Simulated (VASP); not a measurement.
Wanted: the native input for a VASP 6.6.1 run.

| Property | Result |
| --- | --- |
| Task | single point |
| Functional | r2SCAN |
| Potentials or basis | VASP PAW PBE potentials, release 64 (Zr_sv, O) |
| Cutoff | 520 eV |
| k mesh | 8 × 8 × 8 |
| Occupations | gaussian, width 0.02 eV |
| Spin | no spin polarisation |
| Dipole correction | no |
| Further INCAR settings | ALGO = Normal; EDIFF = 1e-07; NBANDS = 33 |

Crystal: ZrO2.

```xyz
6
Lattice="-2.0063 2.0063 5.3493 2.0063 -2.0063 5.3493 2.0063 2.0063 -5.3493" Properties=species:S:1:pos:R:3 pbc="T T T"
Zr    0.0000    0.0000    0.0000
Zr    0.0000    2.0063    2.6746
O     0.0000    0.0000    8.5447
O     0.0000    0.0000    2.1538
O     0.0000    2.0063    4.8285
O     0.0000    2.0063    0.5208
```

One way to write it, as run:

POSCAR

```
ZrO2
1.0
   -2.0063090857      2.0063090857      5.3492681762
    2.0063090857     -2.0063090857      5.3492681762
    2.0063090857      2.0063090857     -5.3492681762
Zr O
2 4
Direct
    0.0000000000      0.0000000000      0.0000000000
    0.7500000000      0.2500000000      0.5000000000
    0.7986804447      0.7986804447      0.0000000000
    0.2013195553      0.2013195553      0.0000000000
    0.9513195553      0.4513195553      0.5000000000
    0.5486804447      0.0486804447      0.5000000000
```

INCAR.step1

```
SYSTEM = ZrO2
ALGO     = Normal         ! electronic algorithm
EDIFF    = 1E-4           ! SCF threshold, eV
ENCUT    = 520            ! plane-wave cutoff, eV
GGA      = PE             ! functional
ISMEAR   = 0              ! smearing method
LASPH    = .TRUE.         ! aspherical terms in the spheres
LCHARG   = .FALSE.        ! write CHGCAR
LREAL    = .FALSE.        ! projectors in reciprocal space
LWAVE    = .TRUE.         ! write WAVECAR
NBANDS   = 33             ! bands
NELM     = 100            ! most SCF steps
PREC     = Accurate       ! precision mode
SIGMA    = 0.02           ! smearing width, eV
```

INCAR.step2

```
SYSTEM = ZrO2
ALGO     = Normal         ! electronic algorithm
EDIFF    = 1E-7           ! SCF threshold, eV
ENCUT    = 520            ! plane-wave cutoff, eV
ISIF     = 2              ! what is computed and relaxed
ISMEAR   = 0              ! smearing method
ISTART   = 1            
LASPH    = .TRUE.         ! aspherical terms in the spheres
LCHARG   = .FALSE.        ! write CHGCAR
LMIXTAU  = .TRUE.       
LREAL    = .FALSE.        ! projectors in reciprocal space
LWAVE    = .FALSE.        ! write WAVECAR
METAGGA  = R2SCAN         ! meta-GGA
NBANDS   = 33             ! bands
NELM     = 100            ! most SCF steps
PREC     = Accurate       ! precision mode
SIGMA    = 0.02           ! smearing width, eV
```

KPOINTS

```
k-points
0
G
  8 8 8
  0 0 0
```

Potentials or basis: VASP PAW PBE potentials, release 64 (Zr_sv, O).

Run with:

```sh
$ cat potpaw_PBE.64/Zr_sv/POTCAR potpaw_PBE.64/O/POTCAR > POTCAR
$ cp INCAR.step1 INCAR
$ mpirun -np 1 vasp_std > vasp.out
$ cp INCAR.step2 INCAR
$ mpirun -np 1 vasp_std > vasp.out
```

It gave:

The pressure is 0.4 GPa. The largest force is 0.004 eV/Å and the band gap on the k mesh is 4.48 eV (least direct gap 4.70 eV).

Caveat: the PAW data sets were made with another functional, which shifts forces and pressure a little.

It took 23 min on 1 thread of Intel(R) Xeon(R) Platinum 8259CL CPU @ 2.50GHz (Skylake/Cascade Lake) (shared host), peak memory 0.43 GiB.
